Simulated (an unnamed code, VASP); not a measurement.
One calculation of P, two programs

```
P
1.0
     1.70847   -5.29972    0.00000
     1.70847    5.29972    0.00000
     0.00000    0.00000    4.32309
P
4
Cartesian
  1.7085 4.1838 4.0080
  1.7085 -1.1159 2.4766
  1.7085 -4.1838 0.3150
  1.7085 1.1159 1.8465
```

Change from the starting cell: strain +0.030 along x and y, +0.030 along z, atoms carried along.

Alike in both runs: task single point; functional PBEsol; k mesh 16 × 16 × 12; occupations gaussian, width 0.15 eV; no spin polarisation.

|  | VASP | unnamed code |
| --- | --- | --- |
| version | VASP 6.6.1 | unnamed code |
| potentials or method | VASP PAW PBE potentials, release 64 (P) | scalar-relativistic, plane waves, PAW |
| plane-wave cutoff (eV) | 520 | 420 |
| valence electrons in the cell | 20 | 20 |

The unnamed code gave:

| Property | Result |
| --- | --- |
| gap on the k mesh at the Fermi level (eV) | none |
| pressure (GPa) | -6.5 |
| traceless stress, the component that is largest in VASP (GPa) | -1.04 |
| rms of the force components (eV/Å) | 0.393 |

Q: Which values does VASP return?

A: gap on the k mesh at the Fermi level (eV): none; pressure (GPa): -6.6; traceless stress, the component that is largest in VASP (GPa): -1.02; rms of the force components (eV/Å): 0.409.

VASP's potentials were made for PBE, not for PBEsol. Atom by atom the forces differ by 0.015 eV/Å (rms over components). A gap of «none» marks a metal or a gap that the smearing closes.

How long it took:

|  | VASP | unnamed code |
| --- | --- | --- |
| wall time | not given | 6.3 s |
| run on | 1 core | 2 threads |
| processor | Intel Xeon Platinum 8488C (Sapphire Rapids) | AMD EPYC 9R45 (Zen 5) |
| launch command | `mpirun -np 1 vasp_std > vasp.out` | `dft run input.yaml --threads 2 --pin off --max-ram 5120MiB --backend cpu --events-out ev --progress --plain --runs-dir out` |

Each run was timed once on a shared host, so it is rough. A time includes anything else that the run computed. The unnamed code was a development build. These times show the scale of the cost.
